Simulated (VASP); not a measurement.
Set up this calculation in VASP 6.6.1, as the native input.

```
Task                   : single point
Functional             : PBE
Potentials or basis    : VASP PAW PBE potentials, release 64 (Cd, Se)
Cutoff                 : 520 eV
k mesh                 : 10 × 10 × 5
Occupations            : fermi-dirac, width 0.05 eV
Spin                   : no spin polarisation
Dipole correction      : no
Further INCAR settings : ALGO = Normal; EDIFF = 1e-06; NBANDS = 26
```

The structure of CdSe lies in POSCAR:

```
CdSe
1.0
    4.3000000000      0.0000000000      0.0000000000
   -2.1500000000      3.7239092363      0.0000000000
    0.0000000000      0.0000000000      7.0200000000
Cd Se
2 2
Direct
    0.6666666667      0.3333333333      0.5000000000
    0.3333333333      0.6666666667      0.0000000000
    0.6666666667      0.3333333333      0.8850000000
    0.3333333333      0.6666666667      0.3850000000
```

The input as run:

INCAR

```
SYSTEM = CdSe
  PREC = Accurate
  ENCUT = 520
  EDIFF = 1E-6
  ISMEAR = -1
  SIGMA = 0.05
  LREAL = .FALSE.
  LASPH = .TRUE.
  NELM = 100
  ALGO = Normal
  ISIF = 2
  LWAVE = .FALSE.
  LCHARG = .FALSE.
  GGA = PE
  NBANDS = 26
```

KPOINTS

```
regular mesh
0
G
  10 10 5
  0 0 0
```

Potentials or basis: VASP PAW PBE potentials, release 64 (Cd, Se).

Command:

```console
$ cat potpaw_PBE.64/Cd/POTCAR potpaw_PBE.64/Se/POTCAR > POTCAR
$ mpirun -np 1 vasp_std > vasp.out
```

Results of the run:

```
Pressure               : 3.3 GPa
Largest force          : 0.291 eV/Å
Band gap on the k mesh : 0.70 eV
```

Caveat: the cell stands under pressure; semilocal functionals underestimate gaps, and a narrow one can read as zero.

Wall time 98 s on 1 thread of Intel(R) Xeon(R) Platinum 8259CL CPU @ 2.50GHz (Skylake/Cascade Lake) (shared host), peak memory 0.28 GiB.
